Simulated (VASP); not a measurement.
Here is a VASP 6.6.1 calculation.

File INCAR:

```
SYSTEM = Fe3Co2
  ALGO = Normal
  EDIFF = 1E-6
  EDIFFG = -0.04
  ENCUT = 600
  GGA = PE
  IBRION = 2
  ISIF = 3
  ISMEAR = 0
  ISPIN = 2
  LASPH = .True.
  LCHARG = .False.
  LMAXMIX = 4
  LORBIT = 11
  LREAL = .False.
  LWAVE = .False.
  MAGMOM = 4 4 4 4 4 4 3 3 3 3
  NELM = 150
  NSW = 90
  PREC = Accurate
  SIGMA = 0.1
```

The input KPOINTS:

```
k-points
0
Gamma
  6 6 1
  0 0 0
```

The input POSCAR:

```
Fe3Co2
1.0
    2.5279777200      0.0000000000      0.0000000000
   -1.2639888600      2.1892929300      0.0000000000
    0.0000000000      0.0000000000     19.8449233500
Fe Co
6 4
Direct
    0.3333333300      0.6666666700      0.7500000000
    0.3333333300      0.6666666700      0.1500000000
    0.3333333300      0.6666666700      0.3500000000
    0.6666666700      0.3333333300      0.8500000000
    0.6666666700      0.3333333300      0.2500000000
    0.6666666700      0.3333333300      0.6500000000
    0.3333333300      0.6666666700      0.9500000000
    0.3333333300      0.6666666700      0.5500000000
    0.6666666700      0.3333333300      0.0500000000
    0.6666666700      0.3333333300      0.4500000000
```

Potentials or basis: VASP PAW PBE potentials, release 64 (Fe, Co).

Run with:

```sh
$ cat potpaw_PBE.64/Fe/POTCAR potpaw_PBE.64/Co/POTCAR > POTCAR
$ mpirun -np 1 vasp_std > vasp.out
```

Problem. Predict the relaxed volume.

Solution. 11.58 Å³/atom.

Problem. Estimate the space group after relaxing (to 0.1 Å).

Solution. P6_3/mmc (No. 194).

Problem. What does it give for the site moments?

Solution. Fe +2.59; Co +1.68 μB.

Stress tensor (GPa, compression positive):
```
-0.24  0.00  0.00
 0.00 -0.24  0.00
 0.00  0.00 -0.10
```

Caveat: the k points lie up to 0.48 Å⁻¹ apart in the final cell.

Time and hardware: the PBE cell relaxation behind this (10 atoms in its input) took 51 min (wall time) on one MPI rank of Intel Xeon 8259CL. The host was shared with other jobs.
